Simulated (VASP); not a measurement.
# H23C4N5O8 in VASP: further runs, part 2 of 3

VASP 6.6.1. The steps go on from the part before.

### Step 4. Single point, PBE+D3(BJ)

Input file INCAR:

```
ALGO = Normal
EDIFF = 1E-7
ENCUT = 520
GGA = PE
ISIF = 2
ISMEAR = -1
IVDW = 12
LASPH = True
LCHARG = False
LREAL = Auto
LWAVE = False
NBANDS = 82
NELM = 80
PREC = Accurate
SIGMA = 0.05
```

Input file KPOINTS:

```
k-points
0
Gamma
  1 1 1
```

Input file POSCAR:

```
H23C4N5O8
1.0
    7.6460270000      0.0000000000      0.0000000000
    0.0000000000      7.6460270000      0.0000000000
    0.0000000000      0.0000000000      7.6460270000
O C H N
8 4 23 5
Direct
    0.7120429996      0.7917052869      0.1606455222
    0.9464653996      0.6592966517      0.0303556344
    0.2360310786      0.6791108637      0.9033580446
    0.3233313197      0.4612068464      1.0806135003
   -0.1229919800      0.4081989247      0.4137442884
    0.0172377105      0.1743650657      0.5448712122
    0.3976182663      0.1777262884      0.4742070620
    0.4717482687     -0.0537534068      0.6562493175
    0.8146322266      0.7611927083      0.0365810898
    0.3538569770      0.6022474156      1.0092954158
   -0.0430942763      0.3331664929      0.5404113797
    0.3723633202      0.0583440263      0.6154438115
    0.8083544565      0.7873500839      0.3748482709
    0.7948834081      0.8474335756     -0.0882811426
    0.1152755542      0.6537643668      0.9537633074
    0.4855070483      0.6639003498      1.0072943765
   -0.1338080548      0.3317539946      0.1898894681
   -0.0247056412      0.3961403746      0.6757496410
    0.5144371057      0.1415244806      0.4346571102
    0.2408832718      0.0862670247      0.6665945595
    0.9352308068      0.7026394231      0.5171313154
    0.9205565191      0.9513829862      0.4901238251
    0.7801044909      0.8009519192      0.5977352683
    0.7547187579      0.2504437926      0.0234370085
    0.8640042731      0.4217092092     -0.0181009039
    0.9806923256      0.2197742697      0.0521708856
    0.3605401864      0.7429610175      0.3862790440
    0.2258035448      0.6379260759      0.5249131346
    0.2500383533      0.5759984891      0.3259732146
    0.5239322330      0.5985984617      0.6697465233
    0.6909863122      0.5005606180      0.5814653806
    0.6671438644      0.4630770987      0.7857283266
    0.1446895231      0.1041455909      0.2448068781
    0.1358090941     -0.0834551068      0.1246006586
    0.2634701656      0.0707164649      0.0566045608
    0.8695365580      0.8202691411      0.4972517099
    0.8661230205      0.3059759009      0.0574154394
    0.2378228589      0.6830606274      0.3934200075
    0.6567463076      0.5608402900      0.6890637451
    0.1473444967      0.0473840859      0.1179305278
```

Potentials or basis: VASP PAW PBE potentials, release 64 (O, C, H, N).

Command:

```bash
> cat potpaw_PBE.64/O/POTCAR potpaw_PBE.64/C/POTCAR potpaw_PBE.64/H/POTCAR potpaw_PBE.64/N/POTCAR > POTCAR
> mpirun -np 1 vasp_gam > vasp.out
```

OUTCAR:

```text
EDIFF = 1E-7
   ENCUT = 520
   GGA = PE
   ISIF = 2
   ISMEAR = -1
   IVDW = 12
   LASPH = True
   LREAL = Auto
   NELM = 80
   PREC = Accurate
 IVDW          = 12

 ion  position               nearest neighbor table
   1  0.712  0.792  0.161-   9 1.25
   2  0.946  0.659  0.030-   9 1.27  15 1.42
   3  0.236  0.679  0.903-  15 1.02  10 1.35
   4  0.323  0.461  0.081-  10 1.23
   5  0.877  0.408  0.414-  11 1.28
   6  0.017  0.174  0.545-  11 1.30
   7  0.398  0.178  0.474-  19 0.98  12 1.43
   8  0.472  0.946  0.656-  12 1.19
   9  0.815  0.761  0.037-  14 1.17   1 1.25   2 1.27
  10  0.354  0.602  0.009-  16 1.11   4 1.23   3 1.35
  11  0.957  0.333  0.540-  18 1.15   5 1.28   6 1.30
  12  0.372  0.058  0.615-  20 1.10   8 1.19   7 1.43
  13  0.808  0.787  0.375-  36 1.08
  14  0.795  0.847  0.912-   9 1.17
  15  0.115  0.654  0.954-   3 1.02   2 1.42
  16  0.486  0.664  0.007-  10 1.11
  17  0.866  0.332  0.190-  37 1.03
  18  0.975  0.396  0.676-  11 1.15
  19  0.514  0.142  0.435-   7 0.98
  20  0.241  0.086  0.667-  12 1.10
  21  0.935  0.703  0.517-  36 1.04
[... 12 lines left out ...]
  34  0.136  0.917  0.125-  40 1.01
  35  0.263  0.071  0.057-  40 1.02
  36  0.870  0.820  0.497-  23 1.04  21 1.04  13 1.08  22 1.08
  37  0.866  0.306  0.057-  24 0.99  17 1.03  25 1.06  26 1.10
  38  0.238  0.683  0.393-  29 0.97  27 1.05  28 1.07
  39  0.657  0.561  0.689-  31 0.98  32 1.05  30 1.07
  40  0.147  0.047  0.118-  34 1.01  35 1.02  33 1.06

  LATTYP: Found a simple cubic cell.
 ALAT       =     7.6460270000

  Lattice vectors:

 A1 = (   7.6460270000,   0.0000000000,   0.0000000000)
 A2 = (   0.0000000000,   7.6460270000,   0.0000000000)
 A3 = (   0.0000000000,   0.0000000000,   7.6460270000)

Analysis of symmetry for initial positions (statically):
=====================================================================
 Subroutine PRICEL returns:
 Original cell was already a primitive cell.

 Routine SETGRP: Setting up the symmetry group for a
 simple cubic supercell.

 Subroutine GETGRP returns: Found  1 space group operations
 (whereof  1 operations were pure point group operations)
 out of a pool of 48 trial point group operations.

The static configuration has the point symmetry C_1 .

Analysis of symmetry for dynamics (positions and initial velocities):
=====================================================================
 Subroutine PRICEL returns:
 Original cell was already a primitive cell.

 Routine SETGRP: Setting up the symmetry group for a
 simple cubic supercell.

 Subroutine GETGRP returns: Found  1 space group operations
 (whereof  1 operations were pure point group operations)
 out of a pool of 48 trial point group operations.

The dynamic configuration has the point symmetry C_1 .

 Subroutine INISYM returns: Found  1 space group operations
 (whereof  1 operations are pure point group operations),
 and found     1 'primitive' translations

----------------------------------------------------------------------------------------

                                     Primitive cell

  volume of cell :     447.0000

[... 113 lines left out ...]

 Subroutine IBZKPT returns following result:
 ===========================================

 Found      1 irreducible k-points:

 Following reciprocal coordinates:
            Coordinates               Weight
  0.000000  0.000000  0.000000      1.000000
   k-points           NKPTS =      1   k-points in BZ     NKDIM =      1   number of bands    NBANDS=     82
   number of dos      NEDOS =    301   number of ions     NIONS =     40
   total plane-waves  NPLWV = 216000
   dimension x,y,z NGX =    60 NGY =   60 NGZ =   60
   dimension x,y,z NGXF=   120 NGYF=  120 NGZF=  120
   ions per type =               8   4  23   5
   NGX,Y,Z   is equivalent  to a cutoff of  13.05, 13.05, 13.05 a.u.
   NGXF,Y,Z  is equivalent  to a cutoff of  26.09, 26.09, 26.09 a.u.
 SYSTEM =  unknown system
   PREC   = accura    normal or accurate (medium, high low for compatibility)
   ISTART =      0    job   : 0-new  1-cont  2-samecut
   ICHARG =      2    charge: 1-file 2-atom 10-const
   ISPIN  =      1    spin polarized calculation?
   LNONCOLLINEAR =      F non collinear calculations
   LSORBIT =      F    spin-orbit coupling
   LASPH  =      T    aspherical Exc in radial PAW
   ENCUT  =  520.0 eV  38.22 Ry    6.18 a.u.  14.22 14.22 14.22*2*pi/ulx,y,z
   NELM   =     80;   NELMIN=  2; NELMDL= -5     # of ELM steps
   EDIFF  = 0.1E-06   stopping-criterion for ELM
   LREAL  =      T    real-space projection
   EDIFFG = 0.1E-05   stopping-criterion for IOM
   NSW    =      0    number of steps for IOM
   IBRION =     -1    ionic relax: 0-MD 1-quasi-New 2-CG
   NFREE  =      0    steps in history (QN), initial steepest desc. (CG)
   ISIF   =      2    stress and relaxation
   ISYM   =      2    0-nonsym 1-usesym 2-fastsym
   POTIM  = 0.5000    time-step for ionic-motion
   TEBEG  =    0.0;   TEEND  =   0.0 temperature during run
   PSTRESS=    0.0 pullay stress
   NELECT =     112.0000    total number of electrons
   NUPDOWN=      -1.0000    fix difference up-down
   EMIN   =  10.00;   EMAX   =-10.00  energy-range for DOS
   EFERMI =   0.00;   METHOD = LEGACY
   ISMEAR =    -1;   SIGMA  =   0.05  broadening in eV -4-tet -1-fermi 0-gaus
   EFERMI_NEDOS =   21; number of points for ismear=-14 and -15
   IALGO  =     38    algorithm
   IMIX   =      4    mixing-type and parameters
     AMIX     =   0.40;   BMIX     =  1.00
     AMIX_MAG =   1.60;   BMIX_MAG =  1.00
  volume/ion in A,a.u.               =      11.17        75.41
  Fermi-wavevector in a.u.,A,eV,Ry     =   1.032076  1.950341 14.492665  1.065181
  Thomas-Fermi vector in A             =   2.166256
   LORBIT       =      0    0 simple, 1 ext, 2 COOP (PROOUT), +10 PAW based schemes
   GGA     = PE    functional components
   LHFCALC =     F    Hartree Fock is set to
   AEXX    =    0.0000 exact exchange contribution
   IVDW    =    12    specifies the selected vdW correction
   LEPSILON=     F    determine dielectric tensor
   LRPA    =     F    only Hartree local field effects (RPA)
 non-spin polarized calculation
  energy-cutoff  :      520.00
  volume of cell :      447.00
 maximum number of plane-waves:      6027
 NGX is ok and might be reduce to    60

 number of electron     111.9999991 magnetization

 Free energy of the ion-electron system (eV)
  ---------------------------------------------------
  ext. energy  EPLUGINS =         0.00000000
  ---------------------------------------------------
  free energy    TOTEN  =      -218.84703251 eV

  energy without entropy =     -218.84703250  energy(sigma->0) =     -218.84703250

 E-fermi :  -1.2949     XC(G=0):  -6.8256

 val. band max:       -2.4970525421   @ k =   0.0000   0.0000   0.0000
 cond. band min:       1.7593562246   @ k =   0.0000   0.0000   0.0000
 fundamental gap:      4.2564087667
 Fermi energy:        -1.2948598053

 k-point     1 :       0.0000    0.0000    0.0000
  band No.  band energies     occupation
      1     -24.2457      2.00000
      2     -23.6146      2.00000
      3     -22.8836      2.00000
      4     -22.4959      2.00000
      5     -22.2413      2.00000
      6     -21.3940      2.00000
[... 60 lines left out ...]
     67       4.8969      0.00000
     68       5.0999      0.00000
 [bands above 68 left out]

------------------------ aborting loop because EDIFF is reached ----------------------------------------

 Edisp (eV)   -1.66878

 E8    (eV) :    -0.3659

  FORCE on cell =-STRESS in cart. coord.  units (eV):
  Direction    XX          YY          ZZ          XY          YZ          ZX
  --------------------------------------------------------------------------------------
  -------------------------------------------------------------------------------------
  Total       1.11292    -6.17380    -6.81437     0.89237     5.13747    -3.39934
  in kB       3.98904   -22.12867   -24.42469     3.19853    18.41418   -12.18423
  external pressure =      -14.19 kB  Pullay stress =        0.00 kB

 VOLUME and BASIS-vectors are now :
 -----------------------------------------------------------------------------
  energy-cutoff  :      520.00
  volume of cell :      447.00
      direct lattice vectors                 reciprocal lattice vectors
     7.646027000  0.000000000  0.000000000     0.130786878  0.000000000  0.000000000
     0.000000000  7.646027000  0.000000000     0.000000000  0.130786878  0.000000000
     0.000000000  0.000000000  7.646027000     0.000000000  0.000000000  0.130786878

 POSITION                                       TOTAL-FORCE (eV/Angst)
 -----------------------------------------------------------------------------------
      5.44430      6.05340      1.22830         0.168578     -0.301927      0.434816
      7.23670      5.04100      0.23210        -1.042998     -0.431961      0.697776
      1.80470      5.19250      6.90710         1.501577      0.545131      0.454026
      2.47220      3.52640      0.61637         0.348270      0.155483      0.529021
      6.70563      3.12110      3.16350         0.688825     -0.298210      1.073031
      0.13180      1.33320      4.16610        -0.947178      1.320550     -0.471432
[... 32 lines left out ...]
      5.02150      4.28820      5.26860        -1.774466      0.633903      2.102881
      1.12660      0.36230      0.90170        -0.455895      1.680632      0.755450
 -----------------------------------------------------------------------------------
    total drift:                                0.005256      0.007245     -0.001305

  FREE ENERGIE OF THE ION-ELECTRON SYSTEM (eV)
  ---------------------------------------------------
  free  energy   TOTEN  =      -220.5158091703 eV

  energy  without entropy=     -220.5158091702  energy(sigma->0) =     -220.51580917
```

Wall time 67 s (1 thread of Intel Xeon Platinum 8488C (Sapphire Rapids), shared host); peak memory 0.5 GiB.

Results:

```yaml
Free_energy: -220.5158 eV
Pressure: -1.4 GPa
Largest_force: 3.559 eV/Å
Band_gap_on_the_k_mesh: 4.26 eV
Dispersion_energy_per_atom: -0.042 eV
```

Forces in eV/Å, atoms in the order of the input:
```
O    0.169 -0.302  0.435
O   -1.043 -0.432  0.698
O    1.502  0.545  0.454
O    0.348  0.155  0.529
O    0.689 -0.298  1.073
O   -0.947  1.321 -0.471
O    0.495 -1.418  1.419
O    1.698 -1.341  0.479
C    0.396  1.614 -1.472
C   -0.281 -0.871 -1.490
C    0.171 -2.089 -0.031
C   -1.830  2.472 -1.791
H   -0.133  0.557  0.297
H   -0.011 -0.746  0.786
H   -0.686  0.016 -0.392
H   -0.364  0.171  0.173
H   -0.341  0.902  0.972
H   -0.227  0.415 -0.902
H    0.064  0.353 -0.409
H   -0.072 -0.016  0.283
H    1.264  1.073 -0.339
H    0.439 -1.253  0.468
H   -0.437  0.619 -0.200
H   -1.253 -1.553 -0.139
H    1.135 -0.314  1.034
H   -0.635  0.033 -0.724
H   -0.764 -0.338  0.184
H    0.296  0.684 -1.314
H    0.117 -2.091 -1.447
H    1.412 -0.603  0.620
H    0.617 -0.958 -1.995
H   -0.624  1.072 -0.817
H    0.504 -0.882 -1.230
H   -0.250 -0.562  0.318
H    0.008  0.268  0.284
N   -1.200 -0.763 -0.405
N    1.557  0.523 -0.637
N    0.451  1.723  2.844
N   -1.774  0.634  2.103
N   -0.456  1.681  0.755
```

Stress tensor (GPa, compression positive):
```
 0.40  0.32 -1.22
 0.32 -2.21  1.84
-1.22  1.84 -2.44
```

Caveat: the k points lie up to 0.82 Å⁻¹ apart.

(Continued in part 3 of 3.)
